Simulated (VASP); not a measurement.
Crystal: Li3Sc.

```xyz
8
Lattice="4.9059 0.0000 0.0000 0.0000 4.9059 0.0000 0.0000 0.0000 5.3482" Properties=species:S:1:pos:R:3 pbc="T T T"
Li    2.4529    0.0000    3.7827
Li    0.0000    2.4529    4.2395
Li    0.0000    2.4529    1.1087
Li    2.4529    0.0000    1.5654
Li    2.4529    2.4529    4.0111
Li    2.4529    2.4529    1.3370
Sc    0.0000    0.0000    0.0000
Sc    0.0000    0.0000    2.6741
```

The cell was generated, and may not be a known phase.

```yaml
Program: VASP 6.6.1
Task: relaxation of cell and atoms
Functional: PBE
Potentials_or_basis: VASP PAW PBE potentials, release 64 (Li_sv, Sc_sv)
Cutoff: 600 eV
k_mesh: 4 × 4 × 4
Occupations: gaussian, width 0.1 eV
Spin: no spin polarisation
```

At the start: pressure 10.1 GPa; volume 16.09 Å³/atom.

How do energy, volume and symmetry change on relaxing?

Over 10 steps the energy falls by 197.6 meV/atom and the volume is 21.38 Å³/atom (+32.9 %); space group P4_2/mmc (No. 131, to 0.1 Å) before, P4/mmm (No. 123, to 0.1 Å).

The path:
```csv
step,energy change (eV),largest force (eV/Å),pressure (GPa),volume (Å³)
1,0.0000,1.2507,10.14,128.72
2,-1.0967,0.7002,4.11,148.63
3,-1.4718,0.3644,0.31,169.12
4,-1.5001,0.3088,-0.33,173.87
5,-1.5006,0.2980,-0.46,174.86
6,-1.5289,0.2523,-0.32,173.63
7,-1.5715,0.1006,0.17,169.92
8,-1.5720,0.0754,0.24,169.38
9,-1.5799,0.0227,0.08,170.43
10,-1.5811,0.0058,-0.02,171.04
```

Final structure:
```
Li Sc
1.0
     5.39089    0.00000    0.00000
     0.00000    5.39089    0.00000
     0.00000    0.00000    5.88538
Li Sc
6 2
Direct
  0.50000 0.00000 0.75036
  0.00000 0.50000 0.74964
  0.00000 0.50000 0.25036
  0.50000 0.00000 0.24964
  0.50000 0.50000 0.75000
  0.50000 0.50000 0.25000
  0.00000 0.00000 0.00000
  0.00000 0.00000 0.50000
```

Caveat: the cutoff is under 1.25 times the usual one of these potentials, so pressure, stress and relaxed cells hold a basis-set (Pulay) error; the volume moved by over 15 % at a fixed basis, so the end points are rough.

Timing: the PBE cell relaxation behind this (8 atoms in its input) took 23 min of wall time on one MPI rank of Intel Xeon 6975P-C (Granite Rapids). Launch command: `mpirun -np 1 vasp_std > vasp.out`. The host was shared with other jobs.
